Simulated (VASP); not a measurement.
The system is WCl2F4.

```xyz
7
Lattice="6.2459 0.0726 0.0483 0.0726 6.1700 -0.0822 -3.1191 -3.1896 5.0075" Properties=species:S:1:pos:R:3 pbc="T T T"
W     0.0474    0.0922   -0.0271
Cl    3.1357    3.0983    2.7522
Cl   -0.0325   -0.0586    2.3391
F     1.3637    4.8033   -0.0609
F     4.9525    1.3982    0.0079
F    -1.6422   -1.8855    4.9976
F     4.8927    4.9005   -0.0954
```

* Program: VASP 6.6.1
* Task: relaxation of cell and atoms
* Functional: PBE
* Potentials or basis: VASP PAW PBE potentials, release 64 (W_sv, Cl, F)
* Cutoff: 600 eV
* k mesh: 4 × 4 × 4
* Occupations: gaussian, width 0.1 eV
* Spin: no spin polarisation

At the start: pressure -1.9 GPa; volume 27.46 Å³/atom.

Task: Where does the relaxation end?

Result: Over 34 steps the energy falls by 77.8 meV/atom and the volume is 24.99 Å³/atom (-9.0 %); space group P1 (No. 1, to 0.1 Å) before, I4/m (No. 87, to 0.1 Å).

The path:
| step | energy change (eV) | largest force (eV/Å) | pressure (GPa) | volume (Å³) |
| --- | --- | --- | --- | --- |
| 1 | 0.0000 | 4.3352 | -1.89 | 192.25 |
| 2 | 0.5198 | 10.0510 | 5.21 | 183.20 |
| 3 | -0.4464 | 1.9472 | -0.42 | 188.17 |
| 4 | -0.2958 | 4.1355 | 1.86 | 185.18 |
| 5 | -0.5009 | 0.5711 | 0.11 | 187.13 |
| 6 | -0.5117 | 1.0140 | -0.24 | 187.35 |
| 7 | -0.5137 | 0.6306 | -0.16 | 187.29 |
| 8 | -0.5279 | 0.3370 | -0.20 | 186.97 |
| 9 | -0.5309 | 0.3347 | -0.23 | 186.74 |
| 10 | -0.5329 | 0.3121 | 0.07 | 185.85 |
| 11 | -0.5339 | 0.1488 | -0.03 | 186.17 |
| 12 | -0.5353 | 0.1197 | -0.05 | 185.88 |
| 13 | -0.5354 | 0.1951 | -0.06 | 185.77 |
| 14 | -0.5363 | 0.1335 | -0.08 | 185.54 |
| 15 | -0.5372 | 0.1210 | -0.11 | 185.04 |
| 16 | -0.5376 | 0.0551 | -0.06 | 184.74 |
| 17 | -0.5376 | 0.0945 | -0.04 | 184.55 |
| 18 | -0.5381 | 0.0785 | -0.03 | 184.24 |
| 19 | -0.5386 | 0.1278 | -0.04 | 183.47 |
| 20 | -0.5390 | 0.1124 | -0.07 | 183.23 |
| 21 | -0.5400 | 0.1030 | -0.12 | 182.53 |
| 22 | -0.5407 | 0.2157 | -0.23 | 181.12 |
| 23 | -0.5411 | 0.1953 | -0.24 | 180.81 |
| 24 | -0.5419 | 0.1360 | -0.16 | 179.88 |
| 25 | -0.5425 | 0.1328 | -0.03 | 178.02 |
| 26 | -0.5428 | 0.1103 | -0.01 | 177.74 |
| 27 | -0.5433 | 0.1047 | 0.05 | 176.90 |
| 28 | -0.5436 | 0.0588 | 0.00 | 176.64 |
| 29 | -0.5437 | 0.0866 | -0.06 | 176.38 |
| 30 | -0.5440 | 0.0649 | -0.06 | 176.13 |
| 31 | -0.5442 | 0.0592 | -0.07 | 175.57 |
| 32 | -0.5444 | 0.0295 | 0.02 | 175.14 |
| 33 | -0.5444 | 0.0317 | 0.03 | 175.09 |
| 34 | -0.5445 | 0.0234 | 0.01 | 174.94 |

Final structure:
```yaml
crystal:
  lattice:
    - [5.96447, -0.01054, 0.00189]
    - [-0.00940, 5.97512, -0.02212]
    - [-2.97478, -3.00134, 4.91908]
  atoms:
    - { symbol: W, position: [0.99994, 0.99996, 0.99983] }
    - { symbol: Cl, position: [0.77033, 0.76924, 0.53458] }
    - { symbol: Cl, position: [0.23180, 0.22965, 0.46530] }
    - { symbol: F, position: [0.21149, 0.76886, 0.99633] }
    - { symbol: F, position: [0.78656, 0.22940, 0.00146] }
    - { symbol: F, position: [0.23252, 0.21824, 0.00640] }
    - { symbol: F, position: [0.76737, 0.78465, 0.99609] }
```

The PBE cell relaxation behind this (7 atoms in its input) took 53 min (wall time) on one MPI rank of Intel Xeon 6975P-C (Granite Rapids). Launch command: `mpirun -np 1 vasp_std > vasp.out`. The host was shared with other jobs.
